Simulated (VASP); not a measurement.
# BeH2 (P6_422) in VASP: vibrations by perturbation theory with PBE

Aim: the vibrations by perturbation theory of BeH2 with PBE.

Program: VASP 6.6.1. These are calculated values, not measurements. Logs are shortened: lines on timing, memory, paths and dates and some standing lists are left out, and cuts for length are marked.

## Step 1: The cell of the first run

Symmetry: P6_422, No. 181, hexagonal system. The conventional cell has a = 4.379 Å, b = 4.379 Å, c = 4.720 Å, α = 90.00°, β = 90.00°, γ = 120.00°. Be (site symmetry 222) has 4 H at 1.42 Å within 1.9 Å. Within 1.9 Å of H (site symmetry 2) lie 2 Be at 1.42 Å.

## Step 2: Vibrations by perturbation theory, PBE

Input file INCAR:

```
PREC = Accurate ; ENCUT = 520
EDIFF = 1E-8 ; ISMEAR = 0
SIGMA = 0.01 ; LREAL = F
LASPH = T ; NELM = 100
ALGO = Normal ; ISIF = 2
LWAVE = F ; LCHARG = F
GGA = PE ; IBRION = 8
NSW = 1 ; LEPSILON = T
```

Input file KPOINTS:

```
regular mesh
0
Gamma
  6 6 6
```

Input file POSCAR:

```
BeH2
1.0
    4.3794942434      0.0000000289      0.0000000000
   -2.1897471467      3.7927532560      0.0000000000
    0.0000000000      0.0000000000      4.7204723744
Be H
3 6
Direct
    0.0000000000      0.5000000000      0.3333333333
    0.5000000000      0.5000000000      0.6666666667
    0.5000000000      0.0000000000      0.0000000000
    0.8075705935      0.6151411871      0.5000000000
    0.1924294065      0.3848588129      0.5000000000
    0.8075705935      0.1924294065      0.1666666667
    0.1924294065      0.8075705935      0.1666666667
    0.3848588129      0.1924294065      0.8333333333
    0.6151411871      0.8075705935      0.8333333333
```

Potentials or basis: VASP PAW PBE potentials, release 64 (Be, H).

Run with:

```bash
$ cat potpaw_PBE.64/Be/POTCAR potpaw_PBE.64/H/POTCAR > POTCAR
$ mpirun -np 1 vasp_std > vasp.out
```

OUTCAR:

```text
PREC = Accurate
   ENCUT = 520
   EDIFF = 1E-8
   ISMEAR = 0
   LREAL = F
   LASPH = T
   NELM = 100
   ISIF = 2
   GGA = PE
   IBRION = 8
   NSW = 1
   LEPSILON = T

 ion  position               nearest neighbor table
   1  0.000  0.500  0.333-   6 1.42   7 1.42   4 1.42   5 1.42
   2  0.500  0.500  0.667-   8 1.42   9 1.42   4 1.42   5 1.42
   3  0.500  0.000  0.000-   6 1.42   7 1.42   8 1.42   9 1.42
   4  0.808  0.615  0.500-   2 1.42   1 1.42
   5  0.192  0.385  0.500-   2 1.42   1 1.42
   6  0.808  0.192  0.167-   1 1.42   3 1.42
   7  0.192  0.808  0.167-   1 1.42   3 1.42
   8  0.385  0.192  0.833-   2 1.42   3 1.42
   9  0.615  0.808  0.833-   2 1.42   3 1.42

  LATTYP: Found a hexagonal cell.
 ALAT       =     4.3794942434
 C/A-ratio  =     1.0778578786

  Lattice vectors:

 A1 = (   4.3794942434,   0.0000000289,   0.0000000000)
 A2 = (  -2.1897471467,   3.7927532560,   0.0000000000)
 A3 = (   0.0000000000,   0.0000000000,   4.7204723744)

Analysis of symmetry for initial positions (statically):
=====================================================================
 Subroutine PRICEL returns:
 Original cell was already a primitive cell.

 Routine SETGRP: Setting up the symmetry group for a
 hexagonal supercell.

 Subroutine GETGRP returns: Found 12 space group operations
 (whereof  4 operations were pure point group operations)
 out of a pool of 24 trial point group operations.

The static configuration has the point symmetry D_2 .
 The point group associated with its full space group is D_6 .

Analysis of symmetry for dynamics (positions and initial velocities):
=====================================================================
 Subroutine PRICEL returns:
 Original cell was already a primitive cell.

 Routine SETGRP: Setting up the symmetry group for a
 hexagonal supercell.
[... 655 lines left out ...]
 ion    7
    1    -0.48349    -0.23615     0.18526
    2    -0.23615    -0.75617     0.32088
    3     0.17972     0.31129    -0.63401
 ion    8
    1    -0.48349     0.23615    -0.18526
    2     0.23615    -0.75617     0.32088
    3    -0.17972     0.31129    -0.63401
 ion    9
    1    -0.48349     0.23615     0.18526
    2     0.23615    -0.75617    -0.32088
    3     0.17972    -0.31129    -0.63401

 INTERNAL STRAIN TENSOR FOR ION    9 for displacements in x,y,z  (eV/Angst):
          X           Y           Z          XY          YZ          ZX
  --------------------------------------------------------------------------------
  x    -3.70927    -0.51027    -1.59332     1.99668    -1.36204     2.28926
  y     2.62559    -5.06174    -0.91991    -1.59944    -2.28925    -1.28137
  z     2.65323    -2.65323     0.00000    -1.53186    -1.20716    -2.09089

 SECOND DERIVATIVES (NOT SYMMETRIZED)
 ------------------------------------
               1X          1Y          1Z          2X          2Y          2Z          3X          3Y          3Z          4X          4Y          4Z          5X          5Y          5Z          6X          6Y          6Z          7X          7Y          7Z          8X          8Y          8Z          9X          9Y          9Z
  1X   -11.452360    1.986164   -0.000000    1.082082    0.355521   -0.000000    0.605064   -0.079954    0.000000    4.555738   -1.729920   -3.004246    4.555738   -1.729920    3.004246    0.583711    0.677462    0.332110    0.583711    0.677462   -0.332110   -0.256841   -0.078408    0.099744   -0.256841   -0.078408   -0.099744
  1Y     1.986164  -13.745785    0.000000   -0.355360    0.445966    0.000000    0.630927    0.922983    0.000000   -1.615789    1.191348    1.351014   -1.615789    1.191348   -1.351014    0.563331    5.163374    3.277261    0.563331    5.163374   -3.277261   -0.078408   -0.166304   -0.172762   -0.078408   -0.166304    0.172762
  1Z    -0.000000    0.000000  -12.151568   -0.000000    0.000000    1.210315    0.000000    0.000000    1.210315   -3.233415    1.245619    2.622725    3.233415   -1.245619    2.622725    0.537969    3.423029    2.622725   -0.537969   -3.423029    2.622725   -0.133008    0.230376   -0.379982    0.133008   -0.230376   -0.379982
  2X     1.082082   -0.355521    0.000000  -11.452360   -1.986164    0.000000    0.605064    0.079954    0.000000    4.555738    1.729920   -3.004246    4.555738    1.729920    3.004246   -0.256841    0.078408    0.099744   -0.256841    0.078408   -0.099744    0.583711   -0.677462    0.332110    0.583711   -0.677462   -0.332110
  2Y     0.355360    0.445966    0.000000   -1.986164  -13.745785    0.000000   -0.630927    0.922983    0.000000    1.615789    1.191348   -1.351014    1.615789    1.191348    1.351014    0.078408   -0.166304    0.172762    0.078408   -0.166304   -0.172762   -0.563331    5.163374   -3.277261   -0.563331    5.163374    3.277261
  2Z     0.000000    0.000000    1.210315   -0.000000    0.000000  -12.151568    0.000000    0.000000    1.210315   -3.233415   -1.245619    2.622725    3.233415    1.245619    2.622725   -0.133008   -0.230376   -0.379982    0.133008    0.230376   -0.379982    0.537969   -3.423029    2.622725   -0.537969    3.423029    2.622725
  3X     0.604925    0.630846    0.000000    0.604925   -0.630846    0.000000  -14.892498   -0.000000    0.000000   -0.121035    0.000000   -0.199488   -0.121035    0.000000    0.199488    3.481179    2.236185    2.672136    3.481179    2.236185   -2.672136    3.481180   -2.236185    2.672136    3.481180   -2.236185   -2.672136
  3Y    -0.080034    0.923123    0.000000    0.080034    0.923122    0.000000   -0.000000  -10.305648    0.000000    0.000000   -0.302110   -0.000000    0.000000   -0.302110    0.000000    2.350316    2.265906    1.926246    2.350316    2.265906   -1.926246   -2.350316    2.265906   -1.926246   -2.350316    2.265906    1.926246
  3Z     0.000000    0.000000    1.210315    0.000000    0.000000    1.210315    0.000000    0.000000  -12.151568    0.266015    0.000000   -0.379982   -0.266015   -0.000000   -0.379982    2.695446    2.177410    2.622725   -2.695446   -2.177410    2.622725    2.695446   -2.177410    2.622725   -2.695446    2.177410    2.622725
  4X     4.555314   -1.615913   -3.233446    4.555314    1.615913   -3.233446   -0.121418    0.000000    0.266143  -10.963051   -0.000000    7.299016    1.192134    0.000000   -0.252819    0.050997   -0.035635   -0.040827    0.339857    0.093166   -0.381897    0.050997    0.035635   -0.040827    0.339857   -0.093166   -0.381897
  4Y    -1.730418    1.191127    1.246105    1.730418    1.191127   -1.246105    0.000000   -0.301552    0.000000   -0.000000   -2.667460    0.000000    0.000000   -0.024154   -0.000000   -0.188994    0.180909    0.275586    0.280199    0.124547   -0.303584    0.188994    0.180909   -0.275586   -0.280199    0.124547    0.303584
  4Z    -3.004328    1.351191    2.621806   -3.004328   -1.351191    2.621806   -0.199373   -0.000000   -0.381060    7.299243    0.000000   -6.212605    0.252971    0.000000   -0.199636   -0.218228    0.173248    0.332231   -0.453864   -0.178987    0.442614   -0.218228   -0.173248    0.332231   -0.453864    0.178987    0.442614
  5X     4.555314   -1.615913    3.233446    4.555314    1.615913    3.233446   -0.121418    0.000000   -0.266143    1.192134    0.000000    0.252819  -10.963051   -0.000000   -7.299016    0.339857    0.093166    0.381897    0.050997   -0.035635    0.040827    0.339857   -0.093166    0.381897    0.050997    0.035635    0.040827
  5Y    -1.730418    1.191127   -1.246105    1.730418    1.191127    1.246105    0.000000   -0.301552   -0.000000    0.000000   -0.024154    0.000000   -0.000000   -2.667460   -0.000000    0.280199    0.124547    0.303584   -0.188994    0.180909   -0.275586   -0.280199    0.124547   -0.303584    0.188994    0.180909    0.275586
  5Z     3.004328   -1.351191    2.621806    3.004328    1.351191    2.621806    0.199373    0.000000   -0.381060   -0.252971   -0.000000   -0.199636   -7.299243   -0.000000   -6.212605    0.453864    0.178987    0.442614    0.218228   -0.173248    0.332231    0.453864   -0.178987    0.442614    0.218228    0.173248    0.332231
  6X     0.583170    0.562901    0.537564   -0.256519    0.078000   -0.133071    3.481177    2.350571    2.695881    0.051164   -0.189090   -0.218251    0.340046    0.280090    0.453860   -4.741358   -3.592096   -3.649508    0.279918    0.526668    0.126410    0.245698    0.076583    0.259078    0.016703   -0.093626   -0.071963
  6Y     0.677405    5.163270    3.423299    0.078000   -0.166452   -0.230487    2.236066    2.265263    2.177194   -0.035732    0.180742    0.173150    0.093057    0.124358    0.178941   -3.592096   -8.889153   -6.321134    0.526668    0.888062    0.218948   -0.076776   -0.013792   -0.102436    0.093407    0.447701    0.482525
  6Z     0.331999    3.277420    2.621806    0.099687    0.172662   -0.381060    2.672330    1.926229    2.621806   -0.040923    0.275615    0.332231    0.381940    0.303564    0.442614   -3.649621   -6.321330   -6.212605   -0.126485   -0.219079   -0.199636    0.259151    0.102367    0.332231    0.071924    0.482551    0.442614
  7X     0.583170    0.562901   -0.537564   -0.256519    0.078000    0.133071    3.481177    2.350571   -2.695881    0.340046    0.280090   -0.453860    0.051164   -0.189090    0.218251    0.279918    0.526668   -0.126410   -4.741358   -3.592096    3.649508    0.016703   -0.093626    0.071963    0.245698    0.076583   -0.259078
  7Y     0.677405    5.163270   -3.423299    0.078000   -0.166452    0.230487    2.236066    2.265263   -2.177194    0.093057    0.124358   -0.178941   -0.035732    0.180742   -0.173150    0.526668    0.888062   -0.218948   -3.592096   -8.889153    6.321134    0.093407    0.447701   -0.482525   -0.076776   -0.013792    0.102436
  7Z    -0.331999   -3.277420    2.621806   -0.099687   -0.172662   -0.381060   -2.672330   -1.926229    2.621806   -0.381940   -0.303564    0.442614    0.040923   -0.275615    0.332231    0.126485    0.219079   -0.199636    3.649621    6.321330   -6.212605   -0.071924   -0.482551    0.442614   -0.259151   -0.102367    0.332231
  8X    -0.256519   -0.078000   -0.133071    0.583170   -0.562901    0.537564    3.481177   -2.350571    2.695881    0.051164    0.189090   -0.218251    0.340046   -0.280090    0.453860    0.245698   -0.076583    0.259078    0.016703    0.093626   -0.071963   -4.741358    3.592096   -3.649508    0.279918   -0.526668    0.126410
  8Y    -0.078000   -0.166452    0.230487   -0.677406    5.163270   -3.423299   -2.236066    2.265263   -2.177194    0.035732    0.180742   -0.173150   -0.093057    0.124358   -0.178941    0.076776   -0.013792    0.102436   -0.093407    0.447701   -0.482525    3.592096   -8.889153    6.321133   -0.526668    0.888062   -0.218948
  8Z     0.099687   -0.172662   -0.381060    0.331999   -3.277420    2.621806    2.672330   -1.926229    2.621806   -0.040923   -0.275615    0.332231    0.381940   -0.303564    0.442614    0.259151   -0.102367    0.332231    0.071924   -0.482551    0.442614   -3.649621    6.321330   -6.212605   -0.126485    0.219079   -0.199636
  9X    -0.256519   -0.078000    0.133071    0.583170   -0.562901   -0.537564    3.481177   -2.350571   -2.695881    0.340046   -0.280090   -0.453860    0.051164    0.189090    0.218251    0.016703    0.093626    0.071963    0.245698   -0.076583   -0.259078    0.279918   -0.526668   -0.126410   -4.741358    3.592096    3.649508
  9Y    -0.078000   -0.166452   -0.230487   -0.677406    5.163270    3.423299   -2.236066    2.265263    2.177194   -0.093057    0.124358    0.178941    0.035732    0.180742    0.173150   -0.093407    0.447701    0.482525    0.076776   -0.013792   -0.102436   -0.526668    0.888062    0.218948    3.592096   -8.889153   -6.321133
  9Z    -0.099687    0.172662   -0.381060   -0.331999    3.277420    2.621806   -2.672330    1.926229    2.621806   -0.381940    0.303564    0.442614    0.040923    0.275615    0.332231   -0.071924    0.482551    0.442614   -0.259151    0.102367    0.332231    0.126485   -0.219079   -0.199636    3.649621   -6.321330   -6.212605

 Eigenvectors and eigenvalues of the dynamical matrix
   1 f  =   66.338066 THz   416.814364 2PiTHz 2212.799711 cm-1   274.352075 meV
   2 f  =   66.338066 THz   416.814364 2PiTHz 2212.799711 cm-1   274.352075 meV
   3 f  =   66.040379 THz   414.943938 2PiTHz 2202.869923 cm-1   273.120939 meV
   4 f  =   62.953951 THz   395.551341 2PiTHz 2099.917777 cm-1   260.356505 meV
   5 f  =   62.763905 THz   394.357243 2PiTHz 2093.578504 cm-1   259.570536 meV
   6 f  =   62.763905 THz   394.357243 2PiTHz 2093.578504 cm-1   259.570536 meV
[... 15 lines left out ...]
  22 f  =    0.006259 THz     0.039328 2PiTHz    0.208785 cm-1     0.025886 meV
  23 f  =    0.006259 THz     0.039328 2PiTHz    0.208785 cm-1     0.025886 meV
  24 f/i=    0.007405 THz     0.046526 2PiTHz    0.247001 cm-1     0.030624 meV
  25 f/i=    5.277903 THz    33.162045 2PiTHz  176.051904 cm-1    21.827644 meV
  26 f/i=    5.277903 THz    33.162045 2PiTHz  176.051904 cm-1    21.827644 meV
  27 f/i=    8.762220 THz    55.054652 2PiTHz  292.276198 cm-1    36.237614 meV

 MACROSCOPIC STATIC DIELECTRIC TENSOR IONIC CONTRIBUTION
 ------------------------------------------------------
           1.405194     0.000000    -0.000000
           0.000000     1.405194    -0.000000
          -0.000000    -0.000000     1.889882
 ------------------------------------------------------

 ELASTIC MODULI CONTR FROM IONIC RELAXATION (kBar)
 Direction    XX          YY          ZZ          XY          YZ          ZX
 --------------------------------------------------------------------------------
 XX        -366.1685    -48.1564   -156.4515     -0.0000      0.0000     -0.0000
 YY         -48.1564   -366.1685   -156.4515     -0.0000      0.0000     -0.0000
 ZZ        -156.4515   -156.4515   -118.1540     -0.0000      0.0000     -0.0000
 XY          -0.0000     -0.0000     -0.0000   -159.0060      0.0000     -0.0000
 YZ           0.0000      0.0000      0.0000      0.0000   -223.5459     -0.0000
 ZX          -0.0000      0.0000     -0.0000     -0.0000     -0.0000   -223.0585
 --------------------------------------------------------------------------------

 PIEZOELECTRIC TENSOR IONIC CONTR  for field in x, y, z        (C/m^2)
          XX          YY          ZZ          XY          YZ          ZX
  --------------------------------------------------------------------------------
  x    -0.00000    -0.00000    -0.00000     0.00000     0.04072    -0.00000
  y     0.00000    -0.00000    -0.00000    -0.00000     0.00000    -0.04131
  z    -0.00000    -0.00000    -0.00000    -0.00000    -0.00000    -0.00000
```

It took 18 min on 1 thread of Oxide Virtual Turin-like, shared host; peak memory 0.4 GiB.

What came out:

- Electronic dielectric tensor (diagonal): 2.99, 2.99, 3.04
- Born charges (mean of the diagonal): Be +1.25; H -0.62 e
- Highest phonon frequency at Γ: 2213 cm⁻¹
- Most unstable mode: 292i cm⁻¹

Phonon frequencies in cm⁻¹ (negative: imaginary):
```csv
q point,frequencies
"(0.000, 0.000, 0.000)",-292 -176 -176 0 0 0 391 391 391 501 501 512 610 725 725 871 871 919 977 1029 1029 2094 2094 2100 2203 2213 2213
```

Electronic dielectric tensor:
```
2.99 0.00 0.00
0.00 2.99 0.00
0.00 0.00 3.04
```

Born effective charge tensors (e):
atom 1, Be
```
1.27 0.05 0.00
0.05 1.21 0.00
0.00 0.00 1.27
```
atom 2, Be
```
 1.27 -0.05  0.00
-0.05  1.21  0.00
 0.00  0.00  1.27
```
atom 3, Be
```
1.18 0.00 0.00
0.00 1.30 0.00
0.00 0.00 1.27
```
atom 4, H
```
-0.89  0.00  0.37
 0.00 -0.35  0.00
 0.36  0.00 -0.63
```
atom 5, H
```
-0.89  0.00 -0.37
 0.00 -0.35  0.00
-0.36  0.00 -0.63
```
atom 6, H
```
-0.48 -0.24 -0.19
-0.24 -0.76 -0.32
-0.18 -0.31 -0.63
```
atom 7, H
```
-0.48 -0.24  0.19
-0.24 -0.76  0.32
 0.18  0.31 -0.63
```
atom 8, H
```
-0.48  0.24 -0.19
 0.24 -0.76  0.32
-0.18  0.31 -0.63
```
atom 9, H
```
-0.48  0.24  0.19
 0.24 -0.76 -0.32
 0.18 -0.31 -0.63
```

Caveat: some modes are imaginary.
